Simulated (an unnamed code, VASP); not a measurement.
**Two plane-wave programs on SiMo5**

```
CELL_PARAMETERS angstrom
3.17749 0.00000 0.00000
0.00000 3.17749 0.00000
0.00000 0.00000 9.04712
ATOMIC_POSITIONS crystal
Si 0.00000 0.00000 0.00000
Mo 0.00000 0.00000 0.67215
Mo 0.50000 0.50000 0.84194
Mo 0.00000 0.00000 0.32785
Mo 0.50000 0.50000 0.15806
Mo 0.50000 0.50000 0.50000
```

Alike in both runs: functional PBE; k mesh 10 × 10 × 4; occupations gaussian, width 0.1 eV; no spin polarisation.

The unnamed code relaxed the structure, and its values are those at the end. VASP's run is a single point on that final structure, the one shown.

|  | VASP | unnamed code |
| --- | --- | --- |
| version | VASP 6.6.1 | unnamed code |
| potentials or method | VASP PAW PBE potentials, release 64 (Si, Mo_sv) | scalar-relativistic, plane waves, PAW |
| plane-wave cutoff (eV) | 520 | 420 |
| valence electrons in the cell | 74 | 74 |

VASP gave:

* gap on the k mesh at the Fermi level (eV): none
* pressure (GPa): 0.4
* rms of the force components (eV/Å): 0.002

Problem. Estimate the unnamed code's values.

Solution. gap on the k mesh at the Fermi level (eV): none; pressure (GPa): 0.0; rms of the force components (eV/Å): 0.004.

A gap of «none» marks a metal or a gap that the smearing closes.

How long it took:

|  | unnamed code | VASP |
| --- | --- | --- |
| wall time | 71 s | not given |
| run on | 1 thread | 1 core |
| processor | Intel Xeon at 2.7 GHz | Intel Xeon 6975P-C (Granite Rapids) |
| launch command | `dft run input.yaml --threads 1 --pin off --max-ram 2560MiB --backend cpu --events-out ev --progress --plain --runs-dir out` | `mpirun -np 1 vasp_std > vasp.out` |

Each time is that of a single run on a host shared with other jobs, which can slow it. The unnamed code's time covers its whole relaxation, of 5 steps. The unnamed code was a development build.
